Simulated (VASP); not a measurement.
Wanted: the native input for a VASP 6.6.1 run.

```yaml
Task: single point
Functional: PBEsol
Potentials_or_basis: VASP PAW PBE potentials, release 64 (Pd, Zn, O)
Cutoff: 520 eV
k_mesh: 3 × 3 × 3
Occupations: gaussian, width 0.05 eV
Spin: collinear spin
Starting_moments: "[1.11, 0.02, 0.02, 0.02, 0.01, 0.01, 0.01, 0.0, 0.18, 0.0, 0.0, 0.0, 0.2, 0.2, 0.2, 0.0] μB"
Dipole_correction: no
Further_INCAR_settings: LREAL = Auto; ALGO = Normal; EDIFF = 1e-06; NBANDS = 89
```

The structure of Zn7PdO8 lies in POSCAR:

```
Zn7PdO8
1.0
    6.4988000000      0.0000000000      0.0000000000
   -3.2494000000      5.6281259000      0.0000000000
    0.0000000000      0.0000000000      5.2038000000
Pd Zn O
1 7 8
Direct
    0.1666666667      0.3333333333      0.0055080751
    0.1625697746      0.8312848873      0.0021773686
    0.6687151127      0.3374302254      0.0021773686
    0.6687151127      0.8312848873      0.0021773686
    0.3364086065      0.1635913935      0.4987452301
    0.3364086065      0.6728172130      0.4987452301
    0.8271827870      0.1635913935      0.4987452301
    0.8333333333      0.6666666667      0.5005415688
    0.1666666667      0.3333333333      0.4101812877
    0.1645051593      0.8322525797      0.3793578361
    0.6677474203      0.3354948407      0.3793578361
    0.6677474203      0.8322525797      0.3793578361
    0.3467667830      0.1532332170      0.8734159128
    0.3467667830      0.6935335660      0.8734159128
    0.8064664340      0.1532332170      0.8734159128
    0.8333333333      0.6666666667      0.8794800252
```

One way to write it, as run:

INCAR

```
  ALGO = Normal
  EDIFF = 1E-6
  ENCUT = 520
  GGA = PS
  ISIF = 2
  ISMEAR = 0
  ISPIN = 2
  LASPH = T
  LCHARG = F
  LMAXMIX = 4
  LORBIT = 11
  LREAL = Auto
  LWAVE = F
  MAGMOM = 1.11 0.02 0.02 0.02 0.01 0.01 0.01 0 0.18 0 0 0 0.2 0.2 0.2 0
  NBANDS = 89
  NELM = 150
  PREC = Accurate
  SIGMA = 0.05
```

KPOINTS

```
k-points
0
Gamma
  3 3 3
```

Potentials or basis: VASP PAW PBE potentials, release 64 (Pd, Zn, O).

Run with:

```sh
$ cat potpaw_PBE.64/Pd/POTCAR potpaw_PBE.64/Zn/POTCAR potpaw_PBE.64/O/POTCAR > POTCAR
$ mpirun -np 1 vasp_std > vasp.out
```

It gave:

The pressure is 3.5 GPa and the largest force is 0.471 eV/Å. The net moment is 2.07 μB per cell. The site moments are Pd +1.18; Zn +0.01, +0.00 (each value once); O +0.16, +0.00, +0.17 (each value once) μB and the valence electrons inside the program's atomic spheres are Pd 9.19; Zn 10.92, 10.89, 10.88 (each value once); O 4.96, 4.99, 4.97 (each value once).

Caveat: the k points lie up to 0.40 Å⁻¹ apart; the PAW data sets were made with another functional, which shifts forces and pressure a little.

Wall time 7.4 min on 1 thread of Intel Xeon 8481C (shared host), peak memory 0.46 GiB.
